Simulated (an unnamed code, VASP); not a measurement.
# SiO2: VASP beside the unnamed code

The input INCAR:

```
PREC     = Accurate       # precision mode
ENCUT    = 520            # plane-wave cutoff, eV
EDIFF    = 1E-8           # SCF threshold, eV
ISMEAR   = -1             # smearing method
SIGMA    = 0.02           # smearing width, eV
LREAL    = False          # projectors in reciprocal space
LASPH    = True           # aspherical terms in the spheres
NELM     = 100            # most SCF steps
ALGO     = Normal         # electronic algorithm
ISIF     = 2              # what is computed and relaxed
LWAVE    = False          # write WAVECAR
LCHARG   = False          # write CHGCAR
GGA      = PE             # functional
LEFG     = True         
NBANDS   = 44             # bands
```

The input KPOINTS:

```
Automatic mesh
0
Gamma
  5 5 4
```

POSCAR

```
SiO2
1.0
    4.9709000000      0.0000000000      0.0000000000
    0.0000000000      4.9709000000      0.0000000000
    0.0000000000      0.0000000000      6.9278000000
Si O
4 8
Direct
    0.3005000000      0.3005000000      0.0000000000
    0.1995000000      0.8005000000      0.2500000000
    0.6995000000      0.6995000000      0.5000000000
    0.8005000000      0.1995000000      0.7500000000
    0.2392000000      0.1037000000      0.1786000000
    0.3963000000      0.7392000000      0.4286000000
    0.7608000000      0.8963000000      0.6786000000
    0.6037000000      0.2608000000      0.9286000000
    0.7392000000      0.3963000000      0.5714000000
    0.8963000000      0.7608000000      0.3214000000
    0.2608000000      0.6037000000      0.0714000000
    0.1037000000      0.2392000000      0.8214000000
```

Input for the unnamed code:

```yaml
crystal:
  lattice:
    - [4.9709, 0.0, 0.0]
    - [0.0, 4.9709, 0.0]
    - [0.0, 0.0, 6.9278]
  atoms:
    - { symbol: Si, position: [0.3005, 0.3005, 0.0] }
    - { symbol: Si, position: [0.1995, 0.8005, 0.25] }
    - { symbol: Si, position: [0.6995, 0.6995, 0.5] }
    - { symbol: Si, position: [0.8005, 0.1995, 0.75] }
    - { symbol: O, position: [0.2392, 0.1037, 0.1786] }
    - { symbol: O, position: [0.3963, 0.7392, 0.4286] }
    - { symbol: O, position: [0.7608, 0.8963, 0.6786] }
    - { symbol: O, position: [0.6037, 0.2608, 0.9286] }
    - { symbol: O, position: [0.7392, 0.3963, 0.5714] }
    - { symbol: O, position: [0.8963, 0.7608, 0.3214] }
    - { symbol: O, position: [0.2608, 0.6037, 0.0714] }
    - { symbol: O, position: [0.1037, 0.2392, 0.8214] }
kpoints:
  mp_grid: { grid: [5, 5, 4] }
scf:
  occupations: { method: fermi_dirac, width: 0.02 }
hamiltonian:
  xc: pbe
  pseudopotentials: { kind: paw }
output:
  forces: true
  stress: true
  populations: true
  efg: { quadrupole_moments_barn: { O: -0.02558 }, contact_densities: true }
```

Alike in both runs: task electric field gradients; functional PBE; k mesh 5 × 5 × 4; occupations fermi-dirac, width 0.02 eV; no spin polarisation.

|  | VASP | unnamed code |
| --- | --- | --- |
| version | VASP 6.6.1 | unnamed code |
| potentials or method | VASP PAW PBE potentials, release 64 (Si, O) | plane-wave PAW, scalar-relativistic |
| plane-wave cutoff (eV) | 520 | 420 |
| valence electrons in the cell | 64 | 64 |

```csv
,VASP,unnamed code,unnamed code less VASP
gap on the k mesh at the Fermi level (eV),5.80,5.80,-0.002
pressure (GPa),7.9,7.8,-0.15
"traceless stress, the component that is largest in VASP (GPa)",-0.50,-0.46,+0.042
rms of the force components (eV/Å),0.247,0.250,+0.0030
size of Vzz on the site where it differs most (V/Å²),86.2,90.8,+4.53
```

Atom by atom the forces differ by 0.008 eV/Å (rms over components).

How long it took:

- unnamed code: 15 s of wall time on 1 thread of an Arm Neoverse V2, started by `dft run input.yaml --threads 1 --pin off --max-ram 2560MiB --backend cpu --events-out ev --progress --plain --runs-dir out`.

Each run was timed once on a host shared with other jobs, which can slow it. A time includes anything else that the run computed. The unnamed code was a development build. These times show the scale of the cost.
